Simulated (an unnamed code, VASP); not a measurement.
# MgO in VASP and in the unnamed code

```
Mg O
1.0
     0.00000    2.10850    2.10850
     2.10850    0.00000    2.10850
     2.10850    2.10850    0.00000
Mg O
1 1
Cartesian
  0.0000 0.0000 0.0000
  2.1085 2.1085 2.1085
```

Alike in both runs: task relaxation of cell and atoms; functional LDA; k mesh 10 × 10 × 10; occupations gaussian, width 0.02 eV; no spin polarisation.

|  | VASP | unnamed code |
| --- | --- | --- |
| version | VASP 6.6.1 | unnamed code |
| potentials or method | VASP PAW LDA potentials, release 64 (Mg, O) | plane-wave PAW, scalar-relativistic |
| plane-wave cutoff (eV) | 600 | 420 |
| valence electrons in the cell | 8 | 16 |

The unnamed code gave:

| Property | Result |
| --- | --- |
| gap on the k mesh at the Fermi level, each at its own relaxed structure (eV) | 5.03 |
| relaxed volume (Å³/atom) | 9.00 |
| relaxed length of the cell vector where the two differ most in proportion (Å) | 2.942 |

Task: What did VASP give for the same quantities?

Result: gap on the k mesh at the Fermi level, each at its own relaxed structure (eV): 5.16; relaxed volume (Å³/atom): 8.89; relaxed length of the cell vector where the two differ most in proportion (Å): 2.930.

The unnamed code warns that its potentials were made for another functional, while VASP's fit it. LDA's correlation is that of Perdew and Zunger in VASP and of Perdew and Wang (1992) in the unnamed code. VASP's potentials hold 8 valence electrons a cell and the unnamed code's 16, so a difference there can come from the potentials and not from the codes.

Time and hardware:

- unnamed code: 1.7 s of wall time on 8 threads of an Arm Neoverse V1, started by `dft run input.yaml --threads 8 --pin off --max-ram 18432MiB --backend cpu --events-out ev --progress --plain --runs-dir out`.

Each run was timed once on a shared host, so it is rough. The unnamed code's time covers its whole relaxation, of 7 steps. The unnamed code was a development build. These times show the scale of the cost.
